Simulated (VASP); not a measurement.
# Sb in VASP: further runs, part 2 of 3

VASP 6.6.1. Earlier steps stand in the parts before.

**4. Electric field gradients, PBEsol (equal xx and yy strain of -2 %)**

INCAR reads:

```
SYSTEM = Sb
PREC     = Accurate       ! precision mode
ENCUT    = 400            ! plane-wave cutoff, eV
EDIFF    = 1E-8           ! SCF threshold, eV
ISMEAR   = -1             ! smearing method
SIGMA    = 0.08           ! smearing width, eV
LREAL    = .FALSE.        ! projectors in reciprocal space
LASPH    = .TRUE.         ! aspherical terms in the spheres
NELM     = 120            ! most SCF steps
ALGO     = Normal         ! electronic algorithm
ISIF     = 2              ! what is computed and relaxed
LWAVE    = .FALSE.        ! write WAVECAR
LCHARG   = .FALSE.        ! write CHGCAR
GGA      = PS             ! functional
LEFG     = .TRUE.       
NBANDS   = 8              ! bands
GGA_COMPAT= .FALSE.
```

KPOINTS reads:

```
Automatic mesh
0
G
  12 12 12
  0 0 0
```

POSCAR reads:

```
Sb
1.0
    3.0968000000      0.0000000000      0.0000000000
    0.0000000000      3.0968000000      0.0000000000
    0.0000000000      0.0000000000      3.1600000000
Sb
1
Direct
    0.0000000000      0.0000000000      0.0000000000
```

Potentials or basis: VASP PAW PBE potentials, release 64 (Sb).

Started as:

```sh
$ cat potpaw_PBE.64/Sb/POTCAR > POTCAR
$ mpirun -np 1 vasp_std > vasp.out
```

OUTCAR:

```text
SYSTEM = Sb
   PREC = Accurate
   ENCUT = 400
   EDIFF = 1E-8
   ISMEAR = -1
   LREAL = .FALSE.
   LASPH = .TRUE.
   NELM = 120
   ISIF = 2
   GGA = PS

 ion  position               nearest neighbor table
   1  0.000  0.000  0.000-

  LATTYP: Found a simple tetragonal cell.
 ALAT       =     3.0968000000
 C/A-ratio  =     1.0204081633

  Lattice vectors:

 A1 = (   3.0968000000,   0.0000000000,   0.0000000000)
 A2 = (   0.0000000000,   3.0968000000,   0.0000000000)
 A3 = (   0.0000000000,   0.0000000000,   3.1600000000)

Analysis of symmetry for initial positions (statically):
=====================================================================
 Subroutine PRICEL returns:
 Original cell was already a primitive cell.

 Routine SETGRP: Setting up the symmetry group for a
 simple tetragonal supercell.

 Subroutine GETGRP returns: Found 16 space group operations
 (whereof 16 operations were pure point group operations)
 out of a pool of 16 trial point group operations.

The static configuration has the point symmetry D_4h.

Analysis of symmetry for dynamics (positions and initial velocities):
=====================================================================
 Subroutine PRICEL returns:
 Original cell was already a primitive cell.

 Routine SETGRP: Setting up the symmetry group for a
 simple tetragonal supercell.

 Subroutine GETGRP returns: Found 16 space group operations
 (whereof 16 operations were pure point group operations)
 out of a pool of 16 trial point group operations.

The dynamic configuration has the point symmetry D_4h.

 Subroutine INISYM returns: Found 16 space group operations
 (whereof 16 operations are pure point group operations),
 and found     1 'primitive' translations

----------------------------------------------------------------------------------------

                                     Primitive cell

  volume of cell :      30.3049

  direct lattice vectors                    reciprocal lattice vectors
     3.096800000  0.000000000  0.000000000     0.322913976  0.000000000  0.000000000
     0.000000000  3.096800000  0.000000000     0.000000000  0.322913976  0.000000000
     0.000000000  0.000000000  3.160000000     0.000000000  0.000000000  0.316455696

  length of vectors
     3.096800000  3.096800000  3.160000000     0.322913976  0.322913976  0.316455696

  position of ions in fractional coordinates (direct lattice)
     0.000000000  0.000000000  0.000000000

  ion indices of the primitive-cell ions
   primitive index   ion index
                 1           1

----------------------------------------------------------------------------------------

 KPOINTS: Automatic mesh

Automatic generation of k-mesh.
 Grid dimensions read from file:
 generate k-points for:   12   12   12

 Generating k-lattice:

  Cartesian coordinates                     Fractional coordinates (reciprocal lattice)
     0.026909498  0.000000000  0.000000000     0.083333333  0.000000000  0.000000000
     0.000000000  0.026909498  0.000000000     0.000000000  0.083333333  0.000000000
[... 66 lines left out ...]
   POTIM  = 0.5000    time-step for ionic-motion
   TEBEG  =    0.0;   TEEND  =   0.0 temperature during run
   PSTRESS=    0.0 pullay stress
   NELECT =       5.0000    total number of electrons
   NUPDOWN=      -1.0000    fix difference up-down
   EMIN   =  10.00;   EMAX   =-10.00  energy-range for DOS
   EFERMI =   0.00;   METHOD = LEGACY
   ISMEAR =    -1;   SIGMA  =   0.08  broadening in eV -4-tet -1-fermi 0-gaus
   EFERMI_NEDOS =   21; number of points for ismear=-14 and -15
   IALGO  =     38    algorithm
   IMIX   =      4    mixing-type and parameters
     AMIX     =   0.40;   BMIX     =  1.00
     AMIX_MAG =   1.60;   BMIX_MAG =  1.00
  volume/ion in A,a.u.               =      30.30       204.51
  Fermi-wavevector in a.u.,A,eV,Ry     =   0.897898  1.696781 10.969302  0.806221
  Thomas-Fermi vector in A             =   2.020540
   LORBIT       =      0    0 simple, 1 ext, 2 COOP (PROOUT), +10 PAW based schemes
   GGA     = PS    functional components
   LHFCALC =     F    Hartree Fock is set to
   AEXX    =    0.0000 exact exchange contribution
   IVDW    =     0    specifies the selected vdW correction
   LEPSILON=     F    determine dielectric tensor
   LRPA    =     F    only Hartree local field effects (RPA)
 non-spin polarized calculation
  energy-cutoff  :      400.00
  volume of cell :       30.30
 maximum number of plane-waves:       568
   NGX = 11   NGY = 11   NGZ = 11

 number of electron       4.9999999 magnetization

 Free energy of the ion-electron system (eV)
  ---------------------------------------------------
  ext. energy  EPLUGINS =         0.00000000
  ---------------------------------------------------
  free energy    TOTEN  =        -4.51128836 eV

  energy without entropy =       -4.49705948  energy(sigma->0) =       -4.50417392

 E-fermi :   6.8546     XC(G=0):  -9.6877

 val. band max:        6.8096626438   @ k =   0.2500   0.0833   0.4167
 cond. band min:       6.8944916799   @ k =   0.4167   0.2500   0.0000
 fundamental gap:      0.0848290361
 Fermi energy:         6.8546255262

 k-point     1 :       0.0000    0.0000    0.0000
  band No.  band energies     occupation
      1      -5.4944      2.00000
      2       9.6430      0.00000
      3      10.1948      0.00000
      4      10.1948      0.00000
      5      13.5362      0.00000
      6      13.8514      0.00000
      7      14.8916      0.00000
      8      24.3424      0.00000
[... 243 lines left out ...]
 k-point    24 :       0.4167    0.3333    0.0000
  band No.  band energies     occupation
      1      -1.8049      2.00000
      2       3.1920      2.00000
      3       5.1128      2.00000
      4      10.9355      0.00000
      5      12.8458      0.00000
      6      17.3192      0.00000
      7      19.3869      0.00000
      8      19.6626      0.00000

 [... further k-points ...]

------------------------ aborting loop because EDIFF is reached ----------------------------------------

  FORCE on cell =-STRESS in cart. coord.  units (eV):
  Direction    XX          YY          ZZ          XY          YZ          ZX
  --------------------------------------------------------------------------------------
  -------------------------------------------------------------------------------------
  Total       -0.4653797     -0.4653797     -0.6771042      0.0000000      0.0000000      0.0000000
  in kB      -24.6039370    -24.6039370    -35.7974996      0.0000000      0.0000000      0.0000000
  external PRESSURE =     -28.3351246 kB  Pullay stress =       0.0000000 kB

 VOLUME and BASIS-vectors are now :
 -----------------------------------------------------------------------------
  energy-cutoff  :      400.00
  volume of cell :       30.30
      direct lattice vectors                 reciprocal lattice vectors
     3.096800000  0.000000000  0.000000000     0.322913976  0.000000000  0.000000000
     0.000000000  3.096800000  0.000000000     0.000000000  0.322913976  0.000000000
     0.000000000  0.000000000  3.160000000     0.000000000  0.000000000  0.316455696

 POSITION                                       TOTAL-FORCE (eV/Angst)
 -----------------------------------------------------------------------------------
      0.00000      0.00000      0.00000         0.000000      0.000000      0.000000
 -----------------------------------------------------------------------------------
    total drift:                               -0.000000     -0.000000      0.000000

  FREE ENERGIE OF THE ION-ELECTRON SYSTEM (eV)
  ---------------------------------------------------
  free  energy   TOTEN  =        -4.5112883607 eV

  energy  without entropy=       -4.4970594786  energy(sigma->0) =       -4.50417392

 Electric field gradients (V/A^2)
---------------------------------------------------------------------
 ion       V_xx      V_yy      V_zz      V_xy      V_xz      V_yz
---------------------------------------------------------------------
   1       3.552     3.552    -7.103     0.000    -0.000     0.000
---------------------------------------------------------------------

 Electric field gradients after diagonalization (V/A^2)
 (convention: |V_zz| > |V_xx| > |V_yy|)
----------------------------------------------------------------------
 ion       V_xx      V_yy      V_zz     asymmetry (V_yy - V_xx)/ V_zz
----------------------------------------------------------------------
   1       3.552     3.552    -7.103       0.000
----------------------------------------------------------------------

           NMR quadrupolar parameters

 Cq : quadrupolar parameter    Cq=e*Q*V_zz/h
 eta: asymmetry parameters     (V_yy - V_xx)/ V_zz
 Q  : nuclear electric quadrupole moment in mb (millibarn)
----------------------------------------------------------------------
 ion       Cq(MHz)       eta       Q (mb)
----------------------------------------------------------------------
   1      -0.017       0.000       1.000
----------------------------------------------------------------------
```

Run time: 12 s. Hardware: 1 thread of Intel Xeon 8481C, shared host; peak memory 0.15 GiB.

What came out:

```
Free energy                             : -4.5113 eV
Pressure                                : -2.8 GPa
Band gap on the k mesh                  : zero (an odd number of electrons rules out a gap without spin polarisation)
Largest electric field gradient by atom : Sb -7.1 V/Å²
```

Electric field gradients, principal values (V/Å²):
| atom | least | middle | greatest (by size) |
| --- | --- | --- | --- |
| 1 Sb | 3.552 | 3.552 | -7.103 |

Caveat: the cell differs from its parent crystal (equal xx and yy strain of -2 %); without QUAD_EFG the Cq values of the log hold for a quadrupole moment of 1 mb, not for the nuclei; the PAW data sets were made with another functional, which shifts forces and pressure a little; spin-orbit coupling is left out, which moves the levels of the heavy elements; an odd number of electrons without spin polarisation forces a metal; a magnetic or distorted state may lie lower.

(Continued in part 3 of 3.)

The gap in the log of VASP goes by the Fermi energy; the results here count the filled bands.